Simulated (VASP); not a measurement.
# W23S48 (a cell with a defect) in VASP: further runs, part 2 of 2

VASP 6.6.1. Earlier steps stand in the parts before.

## (3) Single point, PBE, collinear spin (atoms taken out, then relaxed in part)

INCAR

```
ALGO = Normal
EDIFF = 1E-7
ENCUT = 520
GGA = PE
ISIF = 2
ISMEAR = 0
ISPIN = 2
LASPH = True
LCHARG = True
LELF = True
LMAXMIX = 4
LORBIT = 11
LREAL = Auto
LUSENCCL = False
LVHAR = True
LWAVE = False
MAGMOM = 0 0 0 0 0 0 0 0 0 0 0 0 0 0 0 0 0 0 0 0 0 0 0 0 0 0 0 0 0 0 0 0 0 0 0 0 0 0 0.333 0 0 0.333 0 0.333 0 0 0 0 0 0 0 0 0 0 0 0 0 0 0 0 0 0 0.333 0 0 0.333 0 0.333 0 0 0
NBANDS = 350
NELECT = 612.0
NELM = 150
PREC = Accurate
SIGMA = 0.01
```

KPOINTS

```
k-points
0
Gamma
  1 1 1
```

POSCAR

```
W23S48
1.0
    6.3754948460      7.3617873312     -7.4744429926
    6.3754948460     -7.3617873312      7.4744429926
   -6.3754948460     -9.2022341639     -7.4744429926
W S
23 48
Direct
    1.0026449327      0.6661545676      0.6614875602
    0.3731214074      0.2144306951      0.8392212668
    0.2453329927      0.9088426275      0.6614875602
    0.6239878661      0.4591155533      0.8331034194
    0.1239728899      0.6218323603      0.4958052502
    0.4982292241      0.1675967006      0.6672273308
    0.9986783522      0.3322041413      0.3314132428
    0.8747905717      0.7160998594      0.8392212668
    0.3752524308      0.8746712314      0.4973605390
    0.7496306302      0.4189981067      0.6672273308
    0.2492091015      0.5827348906      0.3314132428
    0.6239259326      0.1261983051      0.5001242377
    0.1239471921      0.2915173208      0.1654645129
    1.0002319395      0.0024390347      1.0002800348
    0.4996110154      0.8342013803      0.3324900032
    0.8726893076      0.3721081082      0.4973605390
    0.3751534223      0.5438843811      0.1666819635
    0.7482886229      0.0828789878      0.3324900032
    0.2478410001      0.2500480953      1.0002800348
    0.6240113697      0.7928004038      0.1668117735
    0.5005903631      0.5032229133      1.0006011022
    0.8727975824      0.0415285412      0.1666819635
    0.7473781889      0.7500107391      1.0006011022
    0.5188679314      0.0266126978      0.2954806292
    0.3940864590      0.7350843667      0.1281368315
    0.7682006918      0.2739295333      0.2932454483
    0.6430524648      0.9840503725      0.1281368315
    0.0185063398      0.5234806342      0.2919869740
    0.5182599074      0.6940811418      0.9623410492
    0.8935579751      0.2331084461      0.1273130421
    0.3955522628      0.4045914494      0.7961481019
    0.2693159150      0.7750447565      0.2932454483
    0.7689319260      0.9428269210      0.9628103579
    0.1442045960      0.4837550670      0.1273130421
    0.6415566524      0.6505958390      0.7961481019
    0.0184235734      0.1925911215      0.9610146949
    0.5188166419      0.3598820431      0.6286986849
    0.3938481567      0.0682461832      0.4625959304
    0.8931595998      0.8994067164      0.7973073610
    0.2699834369      0.4438784319      0.9628103579
    0.7758910925      0.6150860658      0.6317844273
    0.1479006446      0.1541477612      0.7973073610
    0.6443497472      0.3187477737      0.4625959304
    0.0181401328      0.8493838661      0.6175239989
    0.8935176807      0.5625303929      0.4575098120
    0.2666983615      0.1058933348      0.6317844273
    0.1449794191      0.8139921313      0.4575098120
    0.7290449486      0.0032920895      0.4823370381
    0.6048908574      0.7116500999      0.3156129562
    0.9786579640      0.2505616112      0.4803191552
    0.8539628563      0.9607220988      0.3156129562
    0.2294429799      0.5000156825      0.4794586624
    0.7297254500      0.6705747532      0.1503002032
    0.1037644557      0.2098032763      0.3141737426
    0.6063808250      0.3811197326      0.9835741095
    0.4797575440      0.7516611912      0.4803191552
    0.9780401028      0.9195993014      0.1486851532
    0.3543704663      0.4604092870      0.3141737426
    0.8524543769      0.6271932845      0.9835741095
    0.2296333294      0.1691614093      0.1487947387
    0.7291551065      0.3364708285      0.8156259350
    0.6036012287      0.0449942735      0.6490051897
    0.0999797051      0.8762795900      0.9812842419
    0.4790858519      0.4206450504      0.1486851532
    0.9811718762      0.5922242720      0.8143283403
    0.3550046519      0.1313045368      0.9812842419
    0.8540109162      0.2954039610      0.6490051897
    0.2299487165      0.8257674671      0.8057161836
    0.1030044395      0.5391882185      0.6436937279
    0.4721040683      0.0831564641      0.8143283403
    0.3545055094      0.7906892884      0.6436937279
```

Potentials or basis: VASP PAW PBE potentials, release 64 (W_sv, S).

Launch:

```bash
cat potpaw_PBE.64/W_sv/POTCAR potpaw_PBE.64/S/POTCAR > POTCAR
mpirun -np 1 vasp_gam > vasp.out
```

OUTCAR:

```text
EDIFF = 1E-7
   ENCUT = 520
   GGA = PE
   ISIF = 2
   ISMEAR = 0
   ISPIN = 2
   LASPH = True
   LORBIT = 11
   LREAL = Auto
   NELECT = 612.0
   NELM = 150
   PREC = Accurate

 ion  position               nearest neighbor table
   1  0.003  0.666  0.661-  44 2.36  68 2.36  45 2.41  69 2.41  41 2.43  65 2.43   3 3.09   5 3.15
                            16 3.18  10 3.23   8 3.37
   2  0.373  0.214  0.839-  66 2.34  42 2.34  31 2.42  55 2.42  70 2.46  46 2.46  19 3.11  21 3.13
                             4 3.20   6 3.26   3 3.37
   3  0.245  0.909  0.661-  44 2.36  68 2.36  47 2.41  71 2.41  46 2.43  70 2.43   1 3.09   5 3.15
                             9 3.18   6 3.23   2 3.37
   4  0.624  0.459  0.833-  35 2.41  31 2.41  59 2.41  55 2.41  37 2.42  61 2.42  10 3.18   6 3.18
                            23 3.19  21 3.19   8 3.20   2 3.20
   5  0.124  0.622  0.496-  28 2.41  52 2.41  47 2.42  45 2.42  69 2.42  71 2.42   3 3.15   1 3.15
                            11 3.16   7 3.16  16 3.20   9 3.20
   6  0.498  0.168  0.667-  38 2.42  37 2.42  62 2.42  61 2.42  46 2.43  70 2.43   4 3.18  12 3.20
                            10 3.21   9 3.22   3 3.23   2 3.26
   7  0.999  0.332  0.331-  30 2.41  54 2.41  28 2.42  52 2.42  26 2.42  50 2.42   5 3.16  22 3.17
                            13 3.18  16 3.18  18 3.19  11 3.19
   8  0.875  0.716  0.839-  63 2.34  39 2.34  35 2.42  59 2.42  65 2.46  41 2.46  14 3.11  23 3.13
                             4 3.20  10 3.26   1 3.37
   9  0.375  0.875  0.497-  47 2.41  71 2.41  32 2.41  56 2.41  38 2.42  62 2.42  15 3.16  12 3.17
[... 66 lines left out ...]
  61  0.729  0.336  0.816-   4 2.42   6 2.42  10 2.42
  62  0.604  0.045  0.649-  12 2.42   6 2.42   9 2.42
  63  0.100  0.876  0.981-   8 2.34  14 2.40
  64  0.479  0.421  0.149-  17 2.41  21 2.42  19 2.43
  65  0.981  0.592  0.814-   1 2.43  10 2.43   8 2.46
  66  0.355  0.131  0.981-   2 2.34  19 2.40
  67  0.854  0.295  0.649-  12 2.42  10 2.42  16 2.42
  68  0.230  0.826  0.806-   1 2.36   3 2.36
  69  0.103  0.539  0.644-  16 2.41   1 2.41   5 2.42
  70  0.472  0.083  0.814-   3 2.43   6 2.43   2 2.46
  71  0.355  0.791  0.644-   9 2.41   3 2.41   5 2.42

[... 650 lines left out ...]

 spin component 2

 k-point     1 :       0.0000    0.0000    0.0000
  band No.  band energies     occupation
      1     -69.8653      1.00000
      2     -69.8596      1.00000
      3     -69.8577      1.00000
      4     -69.8506      1.00000
      5     -69.8461      1.00000
      6     -69.8443      1.00000
[... 310 lines left out ...]
    317       6.6255      0.00000
    318       6.6434      0.00000
 [bands above 318 left out]

------------------------ aborting loop because EDIFF is reached ----------------------------------------

  FORCE on cell =-STRESS in cart. coord.  units (eV):
  Direction    XX          YY          ZZ          XY          YZ          ZX
  --------------------------------------------------------------------------------------
  -------------------------------------------------------------------------------------
  Total       24.1685877     30.3746769     19.0949786      0.0000000      0.0554813      0.0000000
  in kB       24.5286328     30.8271755     19.3794409      0.0000000      0.0563078      0.0000000
  external PRESSURE =      24.9117498 kB  Pullay stress =       0.0000000 kB

 VOLUME and BASIS-vectors are now :
 -----------------------------------------------------------------------------
  energy-cutoff  :      520.00
  volume of cell :     1578.66
      direct lattice vectors                 reciprocal lattice vectors
     6.375494846  7.361787331 -7.474442993     0.078425285  0.000000000 -0.066894617
     6.375494846 -7.361787331  7.474442993     0.078425285 -0.060371813  0.007432735
    -6.375494846 -9.202234164 -7.474442993     0.000000000 -0.060371813 -0.059461882

 POSITION                                       TOTAL-FORCE (eV/Angst)
 -----------------------------------------------------------------------------------
      0.04662    -10.97178      0.01511         0.003125      0.000901     -0.001073
     -1.60452     -6.55446     -7.45884        -0.022106     -0.004706      0.001251
      3.14113    -10.97178      0.01511        -0.003125      0.000901     -0.001073
      1.59387     -6.45266     -7.45931         0.000000     -0.000810     -0.001040
      1.59387     -8.22765      0.01535        -0.000000     -0.004831      0.000064
     -0.00893     -3.70594     -7.45845        -0.004738     -0.007738      0.000334
[... 63 lines left out ...]
     -1.65169     -4.63029     -8.99382         0.000161      0.001403     -0.005841
      3.19732     -9.13451     -1.55102        -0.000893     -0.001940     -0.004717
 -----------------------------------------------------------------------------------
    total drift:                               -0.000006     -0.000911     -0.005726

  FREE ENERGIE OF THE ION-ELECTRON SYSTEM (eV)
  ---------------------------------------------------
  free  energy   TOTEN  =      -539.4668063082 eV

  energy  without entropy=     -539.4668063082  energy(sigma->0) =     -539.46680631

 total charge

# of ion       s       p       d       tot
------------------------------------------
    1        2.334   6.326   3.334  11.995
    2        2.331   6.325   3.352  12.009
    3        2.334   6.326   3.334  11.995
    4        2.322   6.324   3.379  12.025
    5        2.318   6.325   3.382  12.024
    6        2.317   6.314   3.361  11.991
[... 63 lines left out ...]
   70        1.357   2.362   0.000   3.719
   71        1.361   2.366   0.000   3.727
--------------------------------------------------
tot        118.597 258.991  77.512 455.101

 magnetization (x)

# of ion       s       p       d       tot
------------------------------------------
    1       -0.000  -0.000  -0.000  -0.000
    2       -0.000  -0.000  -0.000  -0.000
    3       -0.000  -0.000  -0.000  -0.000
    4       -0.000  -0.000   0.000  -0.000
    5       -0.000  -0.000  -0.000  -0.000
    6       -0.000  -0.000  -0.000  -0.000
[... 63 lines left out ...]
   70        0.000   0.000   0.000   0.000
   71       -0.000   0.000   0.000   0.000
--------------------------------------------------
tot          0.000   0.000  -0.000   0.000
```

OSZICAR:

```text
N       E                     dE             d eps       ncg     rms          rms(c)
DAV:   1     0.873959769040E+04    0.87396E+04   -0.35815E+05  1616   0.179E+03
DAV:   2     0.397268365734E+03   -0.83423E+04   -0.81564E+04  1672   0.496E+02
DAV:   3    -0.515652264769E+03   -0.91292E+03   -0.88324E+03  1716   0.151E+02
[... 13 lines left out ...]
DAV:  17    -0.539466794522E+03   -0.19598E-04   -0.16744E-05  1584   0.952E-03    0.161E-02
DAV:  18    -0.539466805428E+03   -0.10906E-04   -0.15557E-05  1576   0.878E-03    0.685E-03
DAV:  19    -0.539466806081E+03   -0.65271E-06   -0.24520E-06  1656   0.353E-03    0.606E-03
DAV:  20    -0.539466806299E+03   -0.21845E-06   -0.37668E-07  1280   0.159E-03    0.398E-03
DAV:  21    -0.539466806308E+03   -0.87457E-08   -0.20046E-07  1056   0.113E-03
   1 F= -.53946681E+03 E0= -.53946681E+03  d E =-.916854E-56  mag=    -0.0000
```

It took 7.4 min on 1 × NVIDIA H100 80GB with 1 thread of AMD EPYC 7R13 (Zen 3), shared host; peak memory 2.5 GiB.

Results:

| Quantity | Value |
| --- | --- |
| Free energy | -539.4668 eV |
| Largest force | 0.023 eV/Å |
| Net moment | 0.00 μB per cell |
| Valence electrons inside the program's atomic spheres | W 11.99, 12.01, 12.03, 12.02 (each value once); S 3.73, 3.72, 3.71 (each value once) |

Forces in eV/Å, atoms in the order of the input:
```
W    0.003  0.001 -0.001
W   -0.022 -0.005  0.001
W   -0.003  0.001 -0.001
W    0.000 -0.001 -0.001
W    0.000 -0.005  0.000
W   -0.005 -0.008  0.000
W   -0.001 -0.001  0.000
W    0.022 -0.005  0.001
W   -0.001 -0.005  0.000
W    0.005 -0.008  0.000
W    0.001 -0.001  0.000
W    0.000  0.000  0.000
W    0.000  0.002 -0.001
W    0.000  0.000 -0.001
W    0.002  0.000  0.000
W    0.001 -0.005  0.000
W    0.004  0.009  0.000
W   -0.002  0.000  0.000
W    0.000  0.000 -0.001
W    0.000  0.006  0.001
W   -0.001  0.003  0.000
W   -0.004  0.009  0.000
W    0.001  0.003  0.000
S    0.000 -0.001  0.004
S    0.002  0.000  0.005
S   -0.002 -0.002  0.005
S   -0.002  0.000  0.005
S    0.000 -0.004  0.003
S    0.000  0.001  0.002
S    0.000 -0.003  0.007
S    0.003  0.000  0.002
S    0.002 -0.002  0.005
S   -0.002  0.003  0.004
S    0.000 -0.003  0.007
S   -0.003  0.000  0.002
S    0.000  0.005  0.005
S    0.000 -0.002  0.008
S    0.001  0.000  0.006
S   -0.005  0.008  0.000
S    0.002  0.003  0.004
S   -0.001  0.001  0.004
S    0.005  0.008  0.000
S   -0.001  0.000  0.006
S    0.000 -0.002 -0.001
S    0.000 -0.003  0.005
S    0.001  0.001  0.004
S    0.000 -0.003  0.005
S    0.000 -0.001 -0.005
S    0.002 -0.001 -0.004
S   -0.002 -0.003 -0.004
S   -0.002 -0.001 -0.004
S    0.000 -0.002 -0.002
S    0.000  0.000 -0.003
S    0.000 -0.001 -0.006
S    0.003  0.000 -0.003
S    0.002 -0.003 -0.004
S   -0.003  0.001 -0.004
S    0.000 -0.001 -0.006
S   -0.003  0.000 -0.003
S    0.000  0.006 -0.005
S    0.000 -0.003 -0.007
S    0.000  0.000 -0.005
S   -0.005  0.006  0.000
S    0.003  0.001 -0.004
S    0.000  0.001 -0.006
S    0.005  0.006  0.000
S    0.000  0.000 -0.005
S    0.000 -0.003  0.002
S    0.001 -0.002 -0.005
S    0.000  0.001 -0.006
S   -0.001 -0.002 -0.005
```

Levels at points of the mesh, in eV from the Fermi level:
Spin up:
| k point | band 302 | band 303 | band 304 | band 305 | band 306 | band 307 | band 308 | band 309 | band 310 | band 311 |
| --- | --- | --- | --- | --- | --- | --- | --- | --- | --- | --- |
| (0.00, 0.00, 0.00) | -1.07 | -1.05 | -0.59 | -0.33 | -0.13 | 0.11 | 0.46 | 1.23 | 1.23 | 1.28 |
Spin down:
```tsv
k point	band 302	band 303	band 304	band 305	band 306	band 307	band 308	band 309	band 310	band 311
(0.00, 0.00, 0.00)	-1.07	-1.05	-0.59	-0.33	-0.13	0.11	0.46	1.23	1.23	1.28
```

Caveat: the k points lie up to 0.62 Å⁻¹ apart; the cell carries a net charge on a neutralising background, which shifts energy and pressure; the cell differs from its parent crystal (atoms taken out, then relaxed in part); the cell is charged against a uniform background, so pressure and absolute levels hang on convention; spin-orbit coupling is left out, which moves the levels of the heavy elements.
